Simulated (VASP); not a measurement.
**Be2ZnSO3: vibrations by perturbation theory with PBE**

The system is Be2ZnSO3.

```
Be Zn S O
1.0
     2.64421   -3.35032   -0.02592
     2.64421    3.35032   -0.02592
    -1.36785    0.00000    5.54094
Be Zn S O
2 1 1 3
Direct
  0.41718 0.01129 0.54768
  0.01129 0.41718 0.54768
  0.66083 0.66083 0.88050
  0.78062 0.78062 0.28949
  0.72716 0.28848 0.67511
  0.28848 0.72716 0.67511
  0.11444 0.11444 0.38441
```

* Program: VASP 6.6.1
* Task: vibrations by perturbation theory
* Functional: PBE
* Potentials or basis: VASP PAW PBE potentials, release 64 (Be, Zn, S, O)
* Cutoff: 520 eV
* k mesh: 6 × 6 × 4
* Occupations: gaussian, width 0.01 eV
* Spin: no spin polarisation
* Dipole correction: no
* Further INCAR settings: ALGO = Normal; EDIFF = 1e-08; IBRION = 8; NSW = 1

- Electronic dielectric tensor (diagonal): 3.15, 3.49, 3.90
- Born charges (mean of the diagonal): Be +1.85; Zn +1.93; S -0.28; O -1.97, -1.40 (each value once) e
- Highest phonon frequency at Γ, LO-TO splitting left out: 970 cm⁻¹

Phonon frequencies in cm⁻¹ (negative: imaginary):
```tsv
q point	frequencies
(0.000, 0.000, 0.000)	-2 -1 -1 107 157 179 217 295 295 356 383 383 474 526 568 625 697 834 843 941 970
```

Electronic dielectric tensor:
```
3.15 0.00 0.11
0.00 3.49 0.00
0.12 0.00 3.90
```

Born effective charge tensors (e):
atom 1, Be
```
 2.06 -0.48  0.05
 0.01  1.97  0.06
-0.04 -0.06  1.54
```
atom 2, Be
```
 2.06  0.48  0.05
-0.01  1.97 -0.06
-0.04  0.06  1.54
```
atom 3, Zn
```
1.27 0.00 0.24
0.00 2.00 0.00
0.26 0.00 2.52
```
atom 4, S
```
 0.48  0.00  0.30
 0.00 -0.74  0.00
 0.54  0.00 -0.59
```
atom 5, O
```
-2.14 -0.04 -0.07
-0.18 -1.82 -0.51
-0.13 -0.34 -1.96
```
atom 6, O
```
-2.14  0.04 -0.07
 0.18 -1.82  0.51
-0.13  0.34 -1.96
```
atom 7, O
```
-1.58  0.00 -0.50
 0.00 -1.56  0.00
-0.47  0.00 -1.07
```

Wall time 20 min on 4 MPI ranks on Oxide Virtual Turin-like Processor, on a shared host, peak memory 0.73 GiB a rank.
